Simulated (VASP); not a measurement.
Write the native input for VASP 6.6.1 that does the following.

* Task: single point
* Functional: PBE
* Potentials or basis: VASP PAW PBE potentials, release 64 (Cr_pv, V_sv)
* Cutoff: 400 eV
* k mesh: 11 × 11 × 1
* Occupations: fermi-dirac, width 0.05 eV
* Spin: no spin polarisation
* Dipole correction: yes
* Further INCAR settings: ALGO = Normal; EDIFF = 1e-06; NBANDS = 26; NELMDL = -8

The structure of V2Cr lies in POSCAR:

```
V2Cr
1.0
    2.9970992482      0.0000000000      0.0000000000
    0.0000000000      2.9970992482      0.0000000000
    0.0000000000      0.0000000000     18.9971000000
Cr V
1 2
Direct
    0.0000000000      0.0000000000      0.4310457859
    0.5000000000      0.5000000000      0.4999999976
    0.0000000000      0.0000000000      0.5689542165
```

These files were run (other wordings do the same):

INCAR

```
SYSTEM = V2Cr
PREC = Accurate
ENCUT = 400
EDIFF = 1E-6
ISMEAR = -1
SIGMA = 0.05
LREAL = .FALSE.
LASPH = .TRUE.
NELM = 120
ALGO = Normal
ISIF = 2
LWAVE = .FALSE.
LCHARG = .TRUE.
LDIPOL = .TRUE.
IDIPOL = 3
DIPOL = 0.5 0.5 0.500
GGA = PE
LELF = .TRUE.
LVHAR = .TRUE.
LVACPOTAV = .TRUE.
NBANDS = 26
GGA_COMPAT = .FALSE.
NELMDL = -8
```

KPOINTS

```
Automatic mesh
0
G
  11 11 1
  0 0 0
```

Potentials or basis: VASP PAW PBE potentials, release 64 (Cr_pv, V_sv).

Launch:

```sh
$ cat potpaw_PBE.64/Cr_pv/POTCAR potpaw_PBE.64/V_sv/POTCAR > POTCAR
$ mpirun -np 1 vasp_std > vasp.out
```

Results of the run:

```yaml
Largest_force: 0.984 eV/Å
Band_gap_on_the_k_mesh: zero (bands 19 and 20 overlap by 0.78 eV)
```

Caveat: the run has no spin polarisation.

Run time: 2.7 min on 1 thread of Intel Xeon 8481C (shared host), peak memory 0.24 GiB.
